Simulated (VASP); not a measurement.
Rh: single point with revPBE

Rh:

```xyz
1
Lattice="0.0000 1.9489 1.9489 1.9489 0.0000 1.9489 1.9489 1.9489 0.0000" Properties=species:S:1:pos:R:3 pbc="T T T"
Rh    0.0000    0.0000    0.0000
```

```json
{
  "Program": "VASP 6.6.1",
  "Task": "single point",
  "Functional": "revPBE",
  "Potentials or basis": "VASP PAW PBE potentials, release 64 (Rh_pv)",
  "Cutoff": "520 eV",
  "k mesh": "23 × 23 × 23",
  "Occupations": "fermi-dirac, width 0.05 eV",
  "Spin": "collinear spin, ferromagnetic start",
  "Starting moments": "[1.0] μB",
  "Dipole correction": "no",
  "Further INCAR settings": "ALGO = Normal; EDIFF = 1e-06; NBANDS = 18"
}
```

| Quantity | Value |
| --- | --- |
| Pressure | -8.6 GPa |
| Net moment | 0.00 μB per cell |
| Valence electrons inside the program's atomic spheres | Rh 13.67 |

Levels at points of the mesh, in eV from the Fermi level:
Spin up:
```tsv
k point	band 3	band 4	band 5	band 6	band 7	band 8	band 9	band 10	band 11	band 12
(0.00, 0.00, 0.00)	-46.25	-7.39	-2.73	-2.73	-2.73	-0.89	-0.89	16.03	20.81	21.09
```
Spin down:
| k point | band 4 | band 5 | band 6 | band 7 | band 8 | band 9 | band 10 | band 11 |
| --- | --- | --- | --- | --- | --- | --- | --- | --- |
| (0.00, 0.00, 0.00) | -7.39 | -2.73 | -2.73 | -2.73 | -0.88 | -0.88 | 16.03 | 20.81 |

It took 76 s on 1 thread of Intel(R) Xeon(R) Platinum 8559C (Emerald Rapids) (shared host), peak memory 0.24 GiB.

Caveat: the cell stands under tension; the PAW data sets were made with another functional, which shifts forces and pressure a little.
